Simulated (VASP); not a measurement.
# TmH2 (P6_3/mmc) in VASP: a series of runs

TmH2 is run at these levels: PBE; tasks: single point, relaxation of cell and atoms.

All numbers are computed with VASP 6.6.1; they aren't measurements. Logs are shortened: lines on timing, memory, paths and dates and some standing lists are left out, and cuts for length are marked.

### 1 The cell of the first run

It takes space group P6_3/mmc (No. 194, hexagonal). The conventional cell has a = 3.612 Å, b = 3.612 Å, c = 5.508 Å, α = 90.00°, β = 90.00°, γ = 120.00°. Within 2.8 Å of Tm (site symmetry -6m2) lie 11 H at 2.09 to 2.75 Å. Within 2.8 Å of H (site symmetry -6m2) lie 5 Tm at 2.09 to 2.75 Å and 6 H at 2.50 Å. H (site symmetry -3m) has 6 Tm at 2.50 Å and 8 H at 2.50 to 2.75 Å within 3.3 Å.

### 2 Single point, PBE

INCAR

```
PREC = Accurate
ENCUT = 500
EDIFF = 1E-6
ISMEAR = 0
SIGMA = 0.1
LREAL = F
LASPH = T
NELM = 200
ALGO = Normal
ISIF = 2
LWAVE = F
LCHARG = T
GGA = PE
LELF = T
LVHAR = T
NBANDS = 20
GGA_COMPAT = F
LMAXMIX = 6
```

KPOINTS

```
Automatic mesh
0
Gamma
  12 12 8
```

POSCAR

```
TmH2
1.0
    3.6116981368      0.0000000000      0.0000000000
   -1.8058490684      3.1278223373      0.0000000000
    0.0000000000      0.0000000000      5.5084364340
Tm H
2 4
Direct
    0.3333333333      0.6666666667      0.2500000000
    0.6666666667      0.3333333333      0.7500000000
    0.3333333333      0.6666666667      0.7500000000
    0.6666666667      0.3333333333      0.2500000000
    0.0000000000      0.0000000000      0.0000000000
    0.0000000000      0.0000000000      0.5000000000
```

Potentials or basis: VASP PAW PBE potentials, release 64 (Tm_3, H), 4f in core.

Started as:

```bash
> cat potpaw_PBE.64/Tm_3/POTCAR potpaw_PBE.64/H/POTCAR > POTCAR
> mpirun -np 1 vasp_std > vasp.out
```

OUTCAR:

```text
PREC = Accurate
   ENCUT = 500
   EDIFF = 1E-6
   ISMEAR = 0
   LREAL = F
   LASPH = T
   NELM = 200
   ISIF = 2
   GGA = PE

 ion  position               nearest neighbor table
   1  0.333  0.667  0.250-   4 2.09   4 2.09   4 2.09   2 3.45   2 3.45   2 3.45   2 3.45   2 3.45
                             2 3.45
   2  0.667  0.333  0.750-   3 2.09   3 2.09   3 2.09   1 3.45   1 3.45   1 3.45   1 3.45   1 3.45
                             1 3.45
   3  0.333  0.667  0.750-   2 2.09   2 2.09   2 2.09
   4  0.667  0.333  0.250-   1 2.09   1 2.09   1 2.09
   5  0.000  0.000  0.000-
   6  0.000  0.000  0.500-

  LATTYP: Found a hexagonal cell.
 ALAT       =     3.6116981368
 C/A-ratio  =     1.5251652340

  Lattice vectors:

 A1 = (   3.6116981368,   0.0000000000,   0.0000000000)
 A2 = (  -1.8058490684,   3.1278223373,   0.0000000000)
 A3 = (   0.0000000000,   0.0000000000,   5.5084364340)

Analysis of symmetry for initial positions (statically):
=====================================================================
 Subroutine PRICEL returns:
 Original cell was already a primitive cell.

 Routine SETGRP: Setting up the symmetry group for a
 hexagonal supercell.

 Subroutine GETGRP returns: Found 24 space group operations
 (whereof 12 operations were pure point group operations)
 out of a pool of 24 trial point group operations.

The static configuration has the point symmetry D_3d.
 The point group associated with its full space group is D_6h.

Analysis of symmetry for dynamics (positions and initial velocities):
=====================================================================
 Subroutine PRICEL returns:
 Original cell was already a primitive cell.

 Routine SETGRP: Setting up the symmetry group for a
 hexagonal supercell.

 Subroutine GETGRP returns: Found 24 space group operations
 (whereof 12 operations were pure point group operations)
 out of a pool of 24 trial point group operations.

The dynamic configuration has the point symmetry D_3d.
 The point group associated with its full space group is D_6h.

 Subroutine INISYM returns: Found 24 space group operations
 (whereof 12 operations are pure point group operations),
 and found     1 'primitive' translations

----------------------------------------------------------------------------------------

                                     Primitive cell

  volume of cell :      62.2274

  direct lattice vectors                    reciprocal lattice vectors
     3.611698137  0.000000000  0.000000000     0.276878067  0.159855627  0.000000000
    -1.805849068  3.127822337  0.000000000     0.000000000  0.319711253  0.000000000
     0.000000000  0.000000000  5.508436434     0.000000000  0.000000000  0.181539719

  length of vectors
     3.611698137  3.611698137  5.508436434     0.319711253  0.319711253  0.181539719

  position of ions in fractional coordinates (direct lattice)
     0.333333333  0.666666667  0.250000000
     0.666666667  0.333333333  0.750000000
     0.333333333  0.666666667  0.750000000
     0.666666667  0.333333333  0.250000000
     0.000000000  0.000000000  0.000000000
     0.000000000  0.000000000  0.500000000

  ion indices of the primitive-cell ions
   primitive index   ion index
                 1           1
                 2           2
                 3           3
                 4           4
                 5           5
                 6           6

----------------------------------------------------------------------------------------

 KPOINTS: Automatic mesh

Automatic generation of k-mesh.
 Grid dimensions read from file:
 generate k-points for:   12   12    8

 Generating k-lattice:

  Cartesian coordinates                     Fractional coordinates (reciprocal lattice)
     0.023073172  0.013321302  0.000000000     0.083333333 -0.000000000  0.000000000
     0.000000000  0.026642604  0.000000000     0.000000000  0.083333333  0.000000000
     0.000000000  0.000000000  0.022692465     0.000000000  0.000000000  0.125000000

  Length of vectors
     0.026642604  0.026642604  0.022692465

  Shift w.r.t. Gamma in fractional coordinates (k-lattice)
     0.000000000  0.000000000  0.000000000

 Subroutine IBZKPT returns following result:
 ===========================================

 Found     95 irreducible k-points:

 Following reciprocal coordinates:
            Coordinates               Weight
  0.000000  0.000000  0.000000      1.000000
  0.083333  0.000000  0.000000      6.000000
  0.166667  0.000000  0.000000      6.000000
  0.250000  0.000000  0.000000      6.000000
  0.333333  0.000000  0.000000      6.000000
  0.416667  0.000000  0.000000      6.000000
[... 16 lines left out ...]
  0.250000  0.000000  0.125000     12.000000
  0.333333  0.000000  0.125000     12.000000
 [... further k-points ...]
   k-points           NKPTS =     95   k-points in BZ     NKDIM =     95   number of bands    NBANDS=     20
[... 35 lines left out ...]
  Fermi-wavevector in a.u.,A,eV,Ry     =   1.157591  2.187530 18.232034  1.340017
  Thomas-Fermi vector in A             =   2.294201
   LORBIT       =      0    0 simple, 1 ext, 2 COOP (PROOUT), +10 PAW based schemes
   GGA     = PE    functional components
   LHFCALC =     F    Hartree Fock is set to
   AEXX    =    0.0000 exact exchange contribution
   IVDW    =     0    specifies the selected vdW correction
   LEPSILON=     F    determine dielectric tensor
   LRPA    =     F    only Hartree local field effects (RPA)
 non-spin polarized calculation
 Gauss-broadening in eV      SIGMA  =   0.10
  energy-cutoff  :      500.00
  volume of cell :       62.23
 maximum number of plane-waves:      1610
 NGX is ok and might be reduce to    28
   NGX = 13   NGY = 13   NGZ = 21

 number of electron      21.9999998 magnetization

 Free energy of the ion-electron system (eV)
  ---------------------------------------------------
  ext. energy  EPLUGINS =         0.00000000
  ---------------------------------------------------
  free energy    TOTEN  =       -24.78059635 eV

  energy without entropy =      -24.76219455  energy(sigma->0) =      -24.77139545

 E-fermi :   4.3464     XC(G=0): -10.6049

 val. band max:        4.3402705912   @ k =   0.2500   0.0000   0.3750
 cond. band min:       4.3473907764   @ k =   0.4167   0.0833   0.1250
 fundamental gap:      0.0071201852
 Fermi energy:         4.3464353530

 k-point     1 :       0.0000    0.0000    0.0000
  band No.  band energies     occupation
      1     -21.8948      2.00000
      2     -21.5549      2.00000
      3     -21.5549      2.00000
      4     -21.4562      2.00000
      5     -21.4562      2.00000
      6     -21.2705      2.00000
[... 12 lines left out ...]
     19       8.6198      0.00000
     20       9.3387      0.00000

 k-point     2 :       0.0833    0.0000    0.0000
  band No.  band energies     occupation
      1     -21.8819      2.00000
      2     -21.5814      2.00000
      3     -21.5634      2.00000
      4     -21.4851      2.00000
      5     -21.4588      2.00000
      6     -21.2769      2.00000
[... 12 lines left out ...]
     19       8.9855      0.00000
     20       9.9945      0.00000

 k-point     3 :       0.1667    0.0000    0.0000
  band No.  band energies     occupation
      1     -21.8449      2.00000
      2     -21.6544      2.00000
      3     -21.5858      2.00000
      4     -21.5614      2.00000
      5     -21.4666      2.00000
      6     -21.2958      2.00000
[... 12 lines left out ...]
     19       9.7555      0.00000
     20      10.3254      0.00000

 k-point     4 :       0.2500    0.0000    0.0000
  band No.  band energies     occupation
      1     -21.7890      2.00000
      2     -21.7560      2.00000
      3     -21.6592      2.00000
      4     -21.6150      2.00000
      5     -21.4786      2.00000
      6     -21.3269      2.00000
[... 429 lines left out ...]
 k-point    23 :       0.2500    0.0000    0.1250
  band No.  band energies     occupation
      1     -21.8142      2.00000
      2     -21.7161      2.00000
      3     -21.6658      2.00000
      4     -21.6099      2.00000
      5     -21.4838      2.00000
      6     -21.3361      2.00000
[... 12 lines left out ...]
     19       9.5741      0.00000
     20      10.3945      0.00000

 k-point    24 :       0.3333    0.0000    0.1250
  band No.  band energies     occupation
      1     -21.8764      2.00000
      2     -21.7714      2.00000
      3     -21.6819      2.00000
      4     -21.6374      2.00000
      5     -21.4973      2.00000
      6     -21.3708      2.00000
[... 12 lines left out ...]
     19      10.3488      0.00000
     20      10.5261      0.00000

 [... further k-points ...]

------------------------ aborting loop because EDIFF is reached ----------------------------------------

  FORCE on cell =-STRESS in cart. coord.  units (eV):
  Direction    XX          YY          ZZ          XY          YZ          ZX
  --------------------------------------------------------------------------------------
  -------------------------------------------------------------------------------------
  Total        0.3128025      0.3128025      0.0976322     -0.0000000      0.0000000     -0.0000000
  in kB        8.0537655      8.0537655      2.5137486     -0.0000000      0.0000000     -0.0000000
  external PRESSURE =       6.2070932 kB  Pullay stress =       0.0000000 kB

 VOLUME and BASIS-vectors are now :
 -----------------------------------------------------------------------------
  energy-cutoff  :      500.00
  volume of cell :       62.23
      direct lattice vectors                 reciprocal lattice vectors
     3.611698137  0.000000000  0.000000000     0.276878067  0.159855627  0.000000000
    -1.805849068  3.127822337  0.000000000     0.000000000  0.319711253  0.000000000
     0.000000000  0.000000000  5.508436434     0.000000000  0.000000000  0.181539719

 POSITION                                       TOTAL-FORCE (eV/Angst)
 -----------------------------------------------------------------------------------
     -0.00000      2.08521      1.37711        -0.000000      0.000000      0.000000
      1.80585      1.04261      4.13133         0.000000     -0.000000      0.000000
     -0.00000      2.08521      4.13133        -0.000000     -0.000000      0.000000
      1.80585      1.04261      1.37711         0.000000     -0.000000      0.000000
      0.00000      0.00000      0.00000         0.000000     -0.000000      0.000000
      0.00000      0.00000      2.75422         0.000000     -0.000000      0.000000
 -----------------------------------------------------------------------------------
    total drift:                               -0.000000      0.000000     -0.000000

  FREE ENERGIE OF THE ION-ELECTRON SYSTEM (eV)
  ---------------------------------------------------
  free  energy   TOTEN  =       -24.7805963473 eV

  energy  without entropy=      -24.7621945480  energy(sigma->0) =      -24.77139545
```

It took 60 s on 1 thread of AMD EPYC 9R45 (Zen 5), shared host; peak memory 0.22 GiB.

Results:

- Free energy: -24.7806 eV
- Pressure: 0.6 GPa
- Band gap on the k mesh: zero (bands 11 and 12 overlap by 2.43 eV)

Levels at points of the mesh, in eV from the Fermi level:
| k point | band 8 | band 9 | band 10 | band 11 | band 12 | band 13 | band 14 | band 15 |
| --- | --- | --- | --- | --- | --- | --- | --- | --- |
| (0.00, 0.00, 0.00) | -7.11 | -4.53 | -1.65 | 0.39 | 0.39 | 1.31 | 1.31 | 1.49 |
| (0.50, 0.00, 0.00) | -6.28 | -5.75 | -5.34 | 0.27 | 0.47 | 0.76 | 2.62 | 3.98 |
| (0.00, 0.00, 0.50) | -8.70 | -3.15 | -3.15 | 0.40 | 0.40 | 0.40 | 0.40 | 2.21 |
| (0.50, 0.00, 0.50) | -6.24 | -5.48 | -5.48 | -0.66 | -0.66 | 1.90 | 1.90 | 3.74 |

Caveat: spin-orbit coupling is left out, which moves the levels of the heavy elements; the 4f electrons are frozen in the core, so they carry no moment and show no levels.

### 3 Relaxation of cell and atoms, PBE

This run uses another cell than the first one, of 13.11 Å³/atom.

INCAR

```
SYSTEM = TmH2
ALGO     = Normal         ! electronic algorithm
EDIFF    = 1E-7           ! SCF threshold, eV
EDIFFG   = -0.04          ! ionic threshold
ENCUT    = 500            ! plane-wave cutoff, eV
GGA      = PE             ! functional
GGA_COMPAT= .False.      
IBRION   = 2              ! ionic algorithm
ISIF     = 3              ! what is computed and relaxed
ISMEAR   = 0              ! smearing method
LASPH    = .True.         ! aspherical terms in the spheres
LCHARG   = .False.        ! write CHGCAR
LMAXMIX  = 6              ! l up to which the mixer works
LREAL    = .False.        ! projectors in reciprocal space
LWAVE    = .False.        ! write WAVECAR
NELM     = 200            ! most SCF steps
NELMIN   = 4            
NSW      = 90             ! ionic steps
PREC     = Accurate       ! precision mode
SIGMA    = 0.1            ! smearing width, eV
```

KPOINTS

```
k-points
0
Gamma
  6 6 4
  0 0 0
```

POSCAR

```
TmH2
1.0
    4.1777260300      0.0000000000      0.0000000000
   -2.0888630200      3.6180168800      0.0000000000
    0.0000000000      0.0000000000      5.2049093000
Tm H
2 4
Direct
    0.3333333300      0.6666666700      0.2500000000
    0.6666666700      0.3333333300      0.7500000000
    0.3333333300      0.6666666700      0.7500000000
    0.6666666700      0.3333333300      0.2500000000
    0.0000000000      0.0000000000      0.0000000000
    0.0000000000      0.0000000000      0.5000000000
```

Potentials or basis: VASP PAW PBE potentials, release 64 (Tm_3, H), 4f in core.

Started as:

```bash
> cat potpaw_PBE.64/Tm_3/POTCAR potpaw_PBE.64/H/POTCAR > POTCAR
> mpirun -np 1 vasp_std > vasp.out
```

It took 1.7 min on 1 thread of AMD EPYC 9R45 (Zen 5), shared host; peak memory 0.17 GiB.

Results (log left out):

- Free energy: -24.8153 eV
- Relaxed volume: 10.44 Å³/atom
- Relaxed cell: a = 3.627 Å, b = 3.627 Å, c = 5.494 Å, α = 90.00°, β = 90.00°, γ = 120.00°
- Space group after relaxing (to 0.1 Å): P6_3/mmc (No. 194)
- Energy gained by relaxing: 196.7 meV/atom
- Ionic steps: 9
- Pressure after relaxing: 0.0 GPa
- Band gap on the k mesh: zero (bands 11 and 12 overlap by 2.34 eV)

Stress tensor (GPa, compression positive):
```
 0.16  0.00  0.00
 0.00  0.16  0.00
 0.00  0.00 -0.20
```

The path:
```csv
step,energy change (eV),largest force (eV/Å),pressure (GPa),volume (Å³)
1,0.0000,0.0000,-12.68,78.67
2,-0.8082,0.0000,-6.03,67.40
3,-0.9789,0.0000,0.08,61.89
4,-0.9851,0.0000,1.88,60.64
5,-1.0743,0.0000,1.90,60.77
6,-1.1669,0.0000,2.44,60.86
7,-1.1668,0.0000,2.56,60.85
8,-1.1785,0.0000,-0.84,63.28
9,-1.1804,0.0000,0.04,62.61
```

Final structure:
```xyz
6
Lattice="3.6275 0.0000 0.0000 -1.8137 3.1415 0.0000 0.0000 0.0000 5.4942" Properties=species:S:1:pos:R:3 pbc="T T T"
Tm    0.0000    2.0943    1.3736
Tm    1.8137    1.0472    4.1207
H     0.0000    2.0943    4.1207
H     1.8137    1.0472    1.3736
H     0.0000    0.0000    5.4943
H     0.0000    0.0000    2.7471
```

Levels at points of the mesh, in eV from the Fermi level:
| k point | band 7 | band 8 | band 9 | band 10 | band 11 | band 12 | band 13 | band 14 | band 15 |
| --- | --- | --- | --- | --- | --- | --- | --- | --- | --- |
| (0.00, 0.00, 0.00) | -9.97 | -7.04 | -4.46 | -1.61 | 0.40 | 0.40 | 1.34 | 1.34 | 1.54 |
| (0.50, 0.00, 0.00) | -6.47 | -6.23 | -5.72 | -5.26 | 0.33 | 0.47 | 0.79 | 2.70 | 3.99 |
| (0.00, 0.00, 0.50) | -8.63 | -8.63 | -3.08 | -3.08 | 0.41 | 0.41 | 0.41 | 0.41 | 2.20 |
| (0.50, 0.00, 0.50) | -6.18 | -6.18 | -5.45 | -5.45 | -0.62 | -0.62 | 1.90 | 1.90 | 3.78 |

Caveat: the volume moved by over 15 % at a fixed basis, so the end points are rough; spin-orbit coupling is left out, which moves the levels of the heavy elements; the 4f electrons are frozen in the core, so they carry no moment and show no levels.

### 4 Relaxation of cell and atoms, PBE

INCAR

```
SYSTEM = TmH2
PREC     = Accurate       ! precision mode
ENCUT    = 500            ! plane-wave cutoff, eV
EDIFF    = 1E-7           ! SCF threshold, eV
ISMEAR   = 0              ! smearing method
SIGMA    = 0.1            ! smearing width, eV
LREAL    = .FALSE.        ! projectors in reciprocal space
LASPH    = .TRUE.         ! aspherical terms in the spheres
NELM     = 200            ! most SCF steps
ALGO     = Normal         ! electronic algorithm
ISIF     = 3              ! what is computed and relaxed
LWAVE    = .FALSE.        ! write WAVECAR
LCHARG   = .FALSE.        ! write CHGCAR
GGA      = PE             ! functional
IBRION   = 2              ! ionic algorithm
NSW      = 100            ! ionic steps
EDIFFG   = -0.01          ! ionic threshold
GGA_COMPAT= .FALSE.      
NELMIN   = 4            
LMAXMIX  = 6              ! l up to which the mixer works
```

KPOINTS

```
Automatic mesh
0
G
  12 12 8
  0 0 0
```

POSCAR

```
TmH2
1.0
    3.6207219733      0.0000000000      0.0000000000
   -1.8103609867      3.1356372089      0.0000000000
    0.0000000000      0.0000000000      5.4824543080
Tm H
2 4
Direct
    0.3333333333      0.6666666667      0.2500000000
    0.6666666667      0.3333333333      0.7500000000
    0.3333333333      0.6666666667      0.7500000000
    0.6666666667      0.3333333333      0.2500000000
    0.0000000000      0.0000000000      0.0000000000
    0.0000000000      0.0000000000      0.5000000000
```

Started as:

```bash
> cat potpaw_PBE.64/Tm_3/POTCAR potpaw_PBE.64/H/POTCAR > POTCAR
> mpirun -np 1 vasp_std > vasp.out
```

Wall time 1.7 min (1 thread of AMD EPYC 9R45 (Zen 5), shared host); peak memory 0.22 GiB.

Results (log left out):

* Free energy: -24.7816 eV
* Relaxed volume: 10.44 Å³/atom
* Relaxed cell: a = 3.627 Å, b = 3.627 Å, c = 5.497 Å, α = 90.00°, β = 90.00°, γ = 120.00°
* Space group after relaxing (to 0.1 Å): P6_3/mmc (No. 194)
* Energy gained by relaxing: 0.1 meV/atom
* Ionic steps: 3
* Pressure after relaxing: 0.0 GPa
* Band gap on the k mesh: zero (bands 11 and 12 overlap by 2.41 eV)

Stress tensor (GPa, compression positive):
```
-0.10  0.00  0.00
 0.00 -0.10  0.00
 0.00  0.00  0.14
```

The path:
| step | energy change (eV) | largest force (eV/Å) | pressure (GPa) | volume (Å³) |
| --- | --- | --- | --- | --- |
| 1 | 0.0000 | 0.0000 | 0.49 | 62.24 |
| 2 | -0.0006 | 0.0000 | 0.11 | 62.53 |
| 3 | -0.0006 | 0.0000 | -0.02 | 62.63 |

Final structure:
```
Tm H
1.0
     3.62713    0.00000    0.00000
    -1.81357    3.14119    0.00000
     0.00000    0.00000    5.49662
Tm H
2 4
Direct
  0.33333 0.66667 0.25000
  0.66667 0.33333 0.75000
  0.33333 0.66667 0.75000
  0.66667 0.33333 0.25000
  0.00000 0.00000 0.00000
  0.00000 0.00000 0.50000
```

Levels at points of the mesh, in eV from the Fermi level:
```
           k point  band 8  band 9  band 10  band 11  band 12  band 13  band 14  band 15
(0.00, 0.00, 0.00)   -7.08   -4.51    -1.65     0.36     0.36     1.30     1.30     1.50
(0.50, 0.00, 0.00)   -6.27   -5.76    -5.31     0.28     0.43     0.75     2.65     3.94
(0.00, 0.00, 0.50)   -8.68   -3.12    -3.12     0.37     0.37     0.37     0.37     2.16
(0.50, 0.00, 0.50)   -6.22   -5.49    -5.49    -0.66    -0.66     1.85     1.85     3.74
```

Caveat: spin-orbit coupling is left out, which moves the levels of the heavy elements; the 4f electrons are frozen in the core, so they carry no moment and show no levels. Spin polarisation is off, so any magnetic state and its effect on volume and gap are missing.

### 5 The runs side by side

```csv
task,cell,k mesh,gap on the mesh (eV),pressure (GPa),relaxed volume (Å³/atom)
single point,"a = 3.612, b = 3.612, c = 5.508 Å, angles 90.0, 90.0, 120.0°, 6 atoms",12 × 12 × 8,none,0.6,-
relaxation of cell and atoms,"relaxed from a = 4.178, b = 4.178, c = 5.205 Å, angles 90.0, 90.0, 120.0°, 6 atoms",6 × 6 × 4,none,0.0,10.44
relaxation of cell and atoms,"relaxed from a = 3.621, b = 3.621, c = 5.482 Å, angles 90.0, 90.0, 120.0°, 6 atoms",12 × 12 × 8,none,0.0,10.44
```

Alike in all rows: level PBE; potentials or basis VASP PAW PBE potentials, release 64 (Tm_3, H), 4f in core; no spin polarisation; cutoff (eV) 500; smearing gaussian 0.1 eV.

Caveats: spin-orbit coupling is left out, which moves the levels of the heavy elements; the 4f electrons are frozen in the core, so they carry no moment and show no levels; the volume moved by over 15 % at a fixed basis, so the end points are rough (at least some runs).

Absolute energies hang on the potentials; compare differences alone.
